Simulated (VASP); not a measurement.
Set up this calculation in VASP 6.6.1, as the native input.

* Task: single point
* Functional: PBEsol
* Potentials or basis: VASP PAW PBE potentials, release 64 (Mg, Se)
* Cutoff: 600 eV
* k mesh: 8 × 8 × 8
* Occupations: gaussian, width 0.02 eV
* Spin: no spin polarisation
* Dipole correction: no
* Further INCAR settings: ALGO = Normal; EDIFF = 1e-06; NBANDS = 11

The structure of MgSe (b) lies in POSCAR:

```
MgSe
1.0
    0.0000000000      2.9689276900      2.9689276900
    2.9689276900      0.0000000000      2.9689276900
    2.9689276900      2.9689276900      0.0000000000
Mg Se
1 1
Direct
    0.0000000000      0.0000000000      0.0000000000
    0.2500000000      0.2500000000      0.2500000000
```

One way to write it, as run:

INCAR

```
SYSTEM = MgSe
  PREC = Accurate
  ENCUT = 600
  EDIFF = 1E-6
  ISMEAR = 0
  SIGMA = 0.02
  LREAL = .False.
  LASPH = .True.
  NELM = 120
  ALGO = Normal
  ISIF = 2
  LWAVE = .False.
  LCHARG = .True.
  GGA = PS
  LELF = .True.
  LVHAR = .True.
  NBANDS = 11
  GGA_COMPAT = .False.
```

KPOINTS

```
Automatic mesh
0
Gamma
  8 8 8
  0 0 0
```

Potentials or basis: VASP PAW PBE potentials, release 64 (Mg, Se).

The run is started by

```bash
$ cat potpaw_PBE.64/Mg/POTCAR potpaw_PBE.64/Se/POTCAR > POTCAR
$ mpirun -np 1 vasp_std > vasp.out
```

It gave:

The pressure is 0.0 GPa and the band gap on the k mesh is 2.52 eV, direct.

Caveat: the PAW data sets were made with another functional, which shifts forces and pressure a little.

Run time: 11 s on 1 thread of Intel(R) Xeon(R) 6975P-C (Granite Rapids), on a shared host, peak memory 0.21 GiB.
